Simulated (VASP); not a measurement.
Crystal: Hf4Br.

```xyz
5
Lattice="3.7839 -3.9734 0.0000 3.7839 3.9734 0.0000 0.0000 0.0000 3.3978" Properties=species:S:1:pos:R:3 pbc="T T T"
Hf    3.7839   -2.4683    1.6989
Hf    3.7839    2.4683    1.6989
Hf    2.1583    0.0000    0.0000
Hf    5.4095    0.0000    0.0000
Br    0.0000    0.0000    0.0000
```

The cell was generated, and may not be a known phase.

| Quantity | Value |
| --- | --- |
| Program | VASP 6.6.1 |
| Task | relaxation of cell and atoms |
| Functional | PBE |
| Potentials or basis | VASP PAW PBE potentials, release 64 (Hf_pv, Br) |
| Cutoff | 600 eV |
| k mesh | 4 × 4 × 6 |
| Occupations | gaussian, width 0.1 eV |
| Spin | no spin polarisation |

At the start: pressure 39.9 GPa; volume 20.43 Å³/atom.

**Question.** How do energy, volume and symmetry change on relaxing?

**Answer.** Over 21 steps the energy falls by 1435.3 meV/atom and the volume is 23.23 Å³/atom (+13.7 %); space group Cmmm (No. 65, to 0.1 Å) before and after.

The path:
```csv
step,energy change (eV),largest force (eV/Å),pressure (GPa),volume (Å³)
1,0.0000,9.7163,39.86,102.17
2,-0.6377,1.7115,-14.63,196.08
3,-5.1090,2.2779,-10.88,134.78
4,-5.2533,2.5732,-9.09,130.86
5,-5.3254,3.2401,-4.82,124.22
6,-5.3330,3.0998,-5.75,125.43
7,-6.3417,2.0022,0.18,115.46
8,-6.4567,1.4126,4.58,111.12
9,-6.9041,0.9317,0.42,115.51
10,-7.0200,0.7306,-1.69,120.59
11,-7.0279,0.7675,-1.44,119.49
12,-7.1395,0.4543,0.73,116.14
13,-7.1500,0.4050,1.71,114.88
14,-7.1440,0.4213,-1.66,118.11
15,-7.1702,0.1475,0.06,116.37
16,-7.1702,0.1525,0.09,116.34
17,-7.1727,0.1098,-0.04,116.43
18,-7.1747,0.0399,-0.25,116.57
19,-7.1757,0.0265,0.34,115.82
20,-7.1758,0.0291,0.22,115.98
21,-7.1765,0.0269,0.01,116.15
```

Final structure:
```cif
data_structure
_symmetry_space_group_name_H-M 'P 1'
_symmetry_Int_Tables_number 1
_cell_length_a 5.9294
_cell_length_b 5.9294
_cell_length_c 3.3043
_cell_angle_alpha 90.000
_cell_angle_beta 90.000
_cell_angle_gamma 91.121
_cell_volume 116.15
loop_
_atom_site_label
_atom_site_type_symbol
_atom_site_fract_x
_atom_site_fract_y
_atom_site_fract_z
_atom_site_occupancy
Hf1 Hf 0.73249 0.26751 0.50000 1
Hf2 Hf 0.26751 0.73249 0.50000 1
Hf3 Hf 0.31212 0.31212 0.00000 1
Hf4 Hf 0.68788 0.68788 0.00000 1
Br1 Br 0.00000 0.00000 0.00000 1
```

Cost: a run of the PBE cell relaxation behind this (5 atoms in its input) took 18 min of wall time on one MPI rank of Intel Xeon Platinum 8259CL (Skylake/Cascade Lake). The command was `mpirun -np 1 vasp_std > vasp.out`. The host was shared with other jobs, which can slow a run.
